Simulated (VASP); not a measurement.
# NaRu3W4 (Im-3m) in VASP: relaxation of cell and atoms with PBE

Aim: the relaxation of cell and atoms of NaRu3W4 with PBE.

Everything below comes from runs of VASP 6.6.1. Logs are shortened: lines on timing, memory, paths and dates and some standing lists are left out, and cuts for length are marked.

### 1 The cell of the first run

Symmetry: Im-3m, No. 229, cubic system. Conventional cell: a = 6.266 Å, b = 6.266 Å, c = 6.266 Å, α = 90.00°, β = 90.00°, γ = 90.00°. Na (site symmetry m-3m) has 8 W at 2.71 Å and 6 Ru at 3.13 Å within 3.6 Å. Ru (site symmetry 4/mmm) has 8 W at 2.71 Å and 2 Na at 3.13 Å and 4 Ru at 3.13 Å within 3.6 Å. W (site symmetry -3m) has 2 Na at 2.71 Å and 6 Ru at 2.71 Å and 6 W at 3.13 Å within 3.6 Å.

The cell was generated, and may not be a known phase.

### 2 Relaxation of cell and atoms, PBE

File INCAR:

```
SYSTEM = NaRu3W4
ALGO = Fast
EDIFF = 1E-6
EDIFFG = -0.01
ENCUT = 600
GGA = PE
IBRION = 2
ISIF = 3
ISMEAR = 0
LASPH = .TRUE.
LCHARG = .FALSE.
LREAL = .FALSE.
LWAVE = .FALSE.
NELM = 100
NSW = 100
PREC = Accurate
SIGMA = 0.1
```

File KPOINTS:

```
k-points
0
G
  8 8 8
  0 0 0
```

File POSCAR:

```
NaRu3W4
1.0
   -3.1327682406      3.1327682406      3.1327682406
    3.1327682406     -3.1327682406      3.1327682406
    3.1327682406      3.1327682406     -3.1327682406
Na Ru W
1 3 4
Direct
    0.0000000000      0.0000000000      0.0000000000
    0.0000000000      0.5000000000      0.5000000000
    0.5000000000      0.0000000000      0.5000000000
    0.5000000000      0.5000000000      0.0000000000
    0.5000000000      0.5000000000      0.5000000000
    0.0000000000      0.0000000000      0.5000000000
    0.0000000000      0.5000000000      0.0000000000
    0.5000000000      0.0000000000      0.0000000000
```

Potentials or basis: VASP PAW PBE potentials, release 64 (Na_pv, Ru_pv, W_sv).

Command:

```bash
$ cat potpaw_PBE.64/Na_pv/POTCAR potpaw_PBE.64/Ru_pv/POTCAR potpaw_PBE.64/W_sv/POTCAR > POTCAR
$ mpirun -np 1 vasp_std > vasp.out
```

OUTCAR:

```text
SYSTEM = NaRu3W4
   EDIFF = 1E-6
   EDIFFG = -0.01
   ENCUT = 600
   GGA = PE
   IBRION = 2
   ISIF = 3
   ISMEAR = 0
   LASPH = .TRUE.
   LREAL = .FALSE.
   NELM = 100
   NSW = 100
   PREC = Accurate

 ion  position               nearest neighbor table
   1  0.000  0.000  0.000-   5 2.71   6 2.71   7 2.71   8 2.71   6 2.71   7 2.71   8 2.71   5 2.71

   2  0.000  0.500  0.500-   5 2.71   6 2.71   7 2.71   8 2.71   7 2.71   6 2.71   5 2.71   8 2.71
                             3 3.13   4 3.13   3 3.13   4 3.13
   3  0.500  0.000  0.500-   5 2.71   6 2.71   7 2.71   8 2.71   8 2.71   5 2.71   6 2.71   7 2.71
                             4 3.13   2 3.13   2 3.13   4 3.13
   4  0.500  0.500  0.000-   5 2.71   6 2.71   7 2.71   8 2.71   5 2.71   8 2.71   7 2.71   6 2.71
                             3 3.13   2 3.13   2 3.13   3 3.13
   5  0.500  0.500  0.500-   1 2.71   2 2.71   3 2.71   4 2.71   4 2.71   3 2.71   2 2.71   1 2.71
                             7 3.13   8 3.13   8 3.13   7 3.13   6 3.13   6 3.13
   6  0.000  0.000  0.500-   1 2.71   2 2.71   3 2.71   4 2.71   1 2.71   2 2.71   3 2.71   4 2.71
                             7 3.13   7 3.13   8 3.13   8 3.13   5 3.13   5 3.13
   7  0.000  0.500  0.000-   1 2.71   2 2.71   3 2.71   4 2.71   2 2.71   1 2.71   4 2.71   3 2.71
                             6 3.13   6 3.13   8 3.13   5 3.13   8 3.13   5 3.13
   8  0.500  0.000  0.000-   1 2.71   2 2.71   3 2.71   4 2.71   3 2.71   4 2.71   1 2.71   2 2.71
                             6 3.13   5 3.13   7 3.13   6 3.13   7 3.13   5 3.13

  LATTYP: Found a body centered cubic cell.
 ALAT       =     6.2655364812

  Lattice vectors:

 A1 = (  -3.1327682406,   3.1327682406,   3.1327682406)
 A2 = (   3.1327682406,  -3.1327682406,   3.1327682406)
 A3 = (   3.1327682406,   3.1327682406,  -3.1327682406)

Analysis of symmetry for initial positions (statically):
=====================================================================
 Subroutine PRICEL returns:
 Original cell was already a primitive cell.

 Routine SETGRP: Setting up the symmetry group for a
 body centered cubic supercell.

 Subroutine GETGRP returns: Found 48 space group operations
 (whereof 48 operations were pure point group operations)
 out of a pool of 48 trial point group operations.

The static configuration has the point symmetry O_h .

Analysis of symmetry for dynamics (positions and initial velocities):
=====================================================================
 Subroutine PRICEL returns:
 Original cell was already a primitive cell.

 Routine SETGRP: Setting up the symmetry group for a
 body centered cubic supercell.

 Subroutine GETGRP returns: Found 48 space group operations
 (whereof 48 operations were pure point group operations)
 out of a pool of 48 trial point group operations.

The dynamic configuration has the point symmetry O_h .

 Subroutine INISYM returns: Found 48 space group operations
 (whereof 48 operations are pure point group operations),
 and found     1 'primitive' translations

----------------------------------------------------------------------------------------

                                     Primitive cell

  volume of cell :     122.9829

  direct lattice vectors                    reciprocal lattice vectors
    -3.132768241  3.132768241  3.132768241     0.000000000  0.159603252  0.159603252
     3.132768241 -3.132768241  3.132768241     0.159603252  0.000000000  0.159603252
     3.132768241  3.132768241 -3.132768241     0.159603252  0.159603252  0.000000000

  length of vectors
     5.426113761  5.426113761  5.426113761     0.225713084  0.225713084  0.225713084

  position of ions in fractional coordinates (direct lattice)
     0.000000000  0.000000000  0.000000000
     0.000000000  0.500000000  0.500000000
     0.500000000  0.000000000  0.500000000
     0.500000000  0.500000000  0.000000000
     0.500000000  0.500000000  0.500000000
     0.000000000  0.000000000  0.500000000
     0.000000000  0.500000000  0.000000000
     0.500000000  0.000000000  0.000000000

  ion indices of the primitive-cell ions
   primitive index   ion index
                 1           1
                 2           2
                 3           3
                 4           4
                 5           5
                 6           6
                 7           7
                 8           8

----------------------------------------------------------------------------------------

 KPOINTS: k-points

Automatic generation of k-mesh.
 Grid dimensions read from file:
 generate k-points for:    8    8    8

 Generating k-lattice:

  Cartesian coordinates                     Fractional coordinates (reciprocal lattice)
     0.000000000  0.019950407  0.019950407     0.125000000  0.000000000  0.000000000
     0.019950407  0.000000000  0.019950407     0.000000000  0.125000000  0.000000000
     0.019950407  0.019950407  0.000000000     0.000000000  0.000000000  0.125000000

  Length of vectors
     0.028214136  0.028214136  0.028214136

  Shift w.r.t. Gamma in fractional coordinates (k-lattice)
     0.000000000  0.000000000  0.000000000

 Subroutine IBZKPT returns following result:
 ===========================================

 Found     29 irreducible k-points:

 Following reciprocal coordinates:
            Coordinates               Weight
  0.000000  0.000000  0.000000      1.000000
  0.125000  0.000000  0.000000     12.000000
  0.250000  0.000000  0.000000     12.000000
  0.375000  0.000000  0.000000     12.000000
  0.500000  0.000000  0.000000      6.000000
  0.125000  0.125000  0.000000     24.000000
[... 16 lines left out ...]
 -0.250000  0.250000  0.250000      6.000000
 -0.375000  0.375000  0.250000     24.000000
 [... further k-points ...]
   k-points           NKPTS =     29   k-points in BZ     NKDIM =     29   number of bands    NBANDS=     63
   number of dos      NEDOS =    301   number of ions     NIONS =      8
   total plane-waves  NPLWV = 110592
   dimension x,y,z NGX =    48 NGY =   48 NGZ =   48
   dimension x,y,z NGXF=    96 NGYF=   96 NGZF=   96
   ions per type =               1   3   4
   NGX,Y,Z   is equivalent  to a cutoff of  14.71, 14.71, 14.71 a.u.
   NGXF,Y,Z  is equivalent  to a cutoff of  29.41, 29.41, 29.41 a.u.
 SYSTEM =  NaRu3W4
   PREC   = accura    normal or accurate (medium, high low for compatibility)
   ISTART =      0    job   : 0-new  1-cont  2-samecut
   ICHARG =      2    charge: 1-file 2-atom 10-const
   ISPIN  =      1    spin polarized calculation?
   LNONCOLLINEAR =      F non collinear calculations
   LSORBIT =      F    spin-orbit coupling
   LASPH  =      T    aspherical Exc in radial PAW
   ENCUT  =  600.0 eV  44.10 Ry    6.64 a.u.  10.84 10.84 10.84*2*pi/ulx,y,z
   NELM   =    100;   NELMIN=  2; NELMDL= -5     # of ELM steps
   EDIFF  = 0.1E-05   stopping-criterion for ELM
   LREAL  =      F    real-space projection
   EDIFFG = -.1E-01   stopping-criterion for IOM
   NSW    =    100    number of steps for IOM
   IBRION =      2    ionic relax: 0-MD 1-quasi-New 2-CG
   NFREE  =      1    steps in history (QN), initial steepest desc. (CG)
   ISIF   =      3    stress and relaxation
   ISYM   =      2    0-nonsym 1-usesym 2-fastsym
   POTIM  = 0.5000    time-step for ionic-motion
   TEBEG  =    0.0;   TEEND  =   0.0 temperature during run
   PSTRESS=    0.0 pullay stress
   NELECT =     105.0000    total number of electrons
   NUPDOWN=      -1.0000    fix difference up-down
   EMIN   =  10.00;   EMAX   =-10.00  energy-range for DOS
   EFERMI =   0.00;   METHOD = LEGACY
   ISMEAR =     0;   SIGMA  =   0.10  broadening in eV -4-tet -1-fermi 0-gaus
   EFERMI_NEDOS =   21; number of points for ismear=-14 and -15
   IALGO  =     68    algorithm
   IMIX   =      4    mixing-type and parameters
     AMIX     =   0.40;   BMIX     =  1.00
     AMIX_MAG =   1.60;   BMIX_MAG =  1.00
  volume/ion in A,a.u.               =      15.37       103.74
  Fermi-wavevector in a.u.,A,eV,Ry     =   1.553065  2.934868 32.817406  2.412011
  Thomas-Fermi vector in A             =   2.657350
   LORBIT       =      0    0 simple, 1 ext, 2 COOP (PROOUT), +10 PAW based schemes
   GGA     = PE    functional components
   LHFCALC =     F    Hartree Fock is set to
   AEXX    =    0.0000 exact exchange contribution
   IVDW    =     0    specifies the selected vdW correction
   LEPSILON=     F    determine dielectric tensor
   LRPA    =     F    only Hartree local field effects (RPA)
 conjugate gradient relaxation of ions
 non-spin polarized calculation
 RMM-DIIS sequential band-by-band and
 Gauss-broadening in eV      SIGMA  =   0.10
  energy-cutoff  :      600.00
  volume of cell :      122.98
 maximum number of plane-waves:      4133
 NGX is ok and might be reduce to    48

--------------------------------------- Ionic step        1  -------------------------------------------

 number of electron     104.9999993 magnetization

 Free energy of the ion-electron system (eV)
  ---------------------------------------------------
  ext. energy  EPLUGINS =         0.00000000
  ---------------------------------------------------
  free energy    TOTEN  =       -74.74177265 eV

  energy without entropy =      -74.67976210  energy(sigma->0) =      -74.71076738

------------------------ aborting loop because EDIFF is reached ----------------------------------------

  FORCE on cell =-STRESS in cart. coord.  units (eV):
  Direction    XX          YY          ZZ          XY          YZ          ZX
  --------------------------------------------------------------------------------------
  -------------------------------------------------------------------------------------
  Total        0.2886609      0.2886609      0.2886609     -0.0000000      0.0000000      0.0000000
  in kB        3.7605708      3.7605708      3.7605708     -0.0000000      0.0000000      0.0000000
  external PRESSURE =       3.7605708 kB  Pullay stress =       0.0000000 kB
[... 69 lines left out ...]
  energy  without entropy=      -74.6782696340  energy(sigma->0) =      -74.70950562

--------------------------------------- Ionic step        3  -------------------------------------------

 number of electron     104.9999993 magnetization

 Free energy of the ion-electron system (eV)
  ---------------------------------------------------
  ext. energy  EPLUGINS =         0.00000000
  ---------------------------------------------------
  free energy    TOTEN  =       -74.74199679 eV

  energy without entropy =      -74.67985377  energy(sigma->0) =      -74.71092528

 E-fermi :  10.6526     XC(G=0): -13.1462

 val. band max:       10.6518941262   @ k =  -0.3750   0.5000   0.1250
 cond. band min:      10.6570253705   @ k =  -0.3750   0.3750   0.1250
 fundamental gap:      0.0051312443
 Fermi energy:        10.6526396439

 k-point     1 :       0.0000    0.0000    0.0000
  band No.  band energies     occupation
      1     -63.7728      2.00000
      2     -63.7535      2.00000
      3     -63.7535      2.00000
      4     -63.7535      2.00000
      5     -32.7682      2.00000
      6     -32.7682      2.00000
[... 1573 lines left out ...]
     62      12.4453      0.00000
     63      12.9450      0.00000

 [... further k-points ...]

------------------------ aborting loop because EDIFF is reached ----------------------------------------

  FORCE on cell =-STRESS in cart. coord.  units (eV):
  Direction    XX          YY          ZZ          XY          YZ          ZX
  --------------------------------------------------------------------------------------
  -------------------------------------------------------------------------------------
  Total        0.0105729      0.0105729      0.0105729     -0.0000000     -0.0000000      0.0000000
  in kB        0.1375301      0.1375301      0.1375301     -0.0000000     -0.0000000      0.0000000
  external PRESSURE =       0.1375301 kB  Pullay stress =       0.0000000 kB
[... 23 lines left out ...]
  FREE ENERGIE OF THE ION-ELECTRON SYSTEM (eV)
  ---------------------------------------------------
  free  energy   TOTEN  =       -74.7419967865 eV

  energy  without entropy=      -74.6798537678  energy(sigma->0) =      -74.71092528

 reached required accuracy - stopping structural energy minimisation
```

Run time: 13 min. Hardware: 1 thread of AMD EPYC 9R45 (Zen 5), shared host; peak memory 0.43 GiB.

What came out:

| Property | Result |
| --- | --- |
| Free energy | -74.7420 eV |
| Relaxed volume | 15.40 Å³/atom |
| Relaxed cell | a = 5.429 Å, b = 5.429 Å, c = 5.429 Å, α = 109.47°, β = 109.47°, γ = 109.47° |
| Space group after relaxing (to 0.1 Å) | Im-3m (No. 229) |
| Energy gained by relaxing | 0.0 meV/atom |
| Ionic steps | 3 |
| Pressure after relaxing | 0.0 GPa |
| Band gap on the k mesh | zero (an odd number of electrons rules out a gap without spin polarisation) |

The path:
```csv
step,energy change (eV),largest force (eV/Å),pressure (GPa),volume (Å³)
1,0.0000,0.0000,0.38,122.98
2,0.0010,0.0000,-0.87,123.63
3,-0.0002,0.0000,0.01,123.17
```

Final structure:
```cif
data_structure
_symmetry_space_group_name_H-M 'P 1'
_symmetry_Int_Tables_number 1
_cell_length_a 5.4289
_cell_length_b 5.4289
_cell_length_c 5.4289
_cell_angle_alpha 109.471
_cell_angle_beta 109.471
_cell_angle_gamma 109.471
_cell_volume 123.17
loop_
_atom_site_label
_atom_site_type_symbol
_atom_site_fract_x
_atom_site_fract_y
_atom_site_fract_z
_atom_site_occupancy
Na1 Na 0.00000 0.00000 0.00000 1
Ru1 Ru 0.00000 0.50000 0.50000 1
Ru2 Ru 0.50000 0.00000 0.50000 1
Ru3 Ru 0.50000 0.50000 0.00000 1
W1 W 0.50000 0.50000 0.50000 1
W2 W 0.00000 0.00000 0.50000 1
W3 W 0.00000 0.50000 0.00000 1
W4 W 0.50000 0.00000 0.00000 1
```

Caveat: spin-orbit coupling is left out, which moves the levels of the heavy elements.
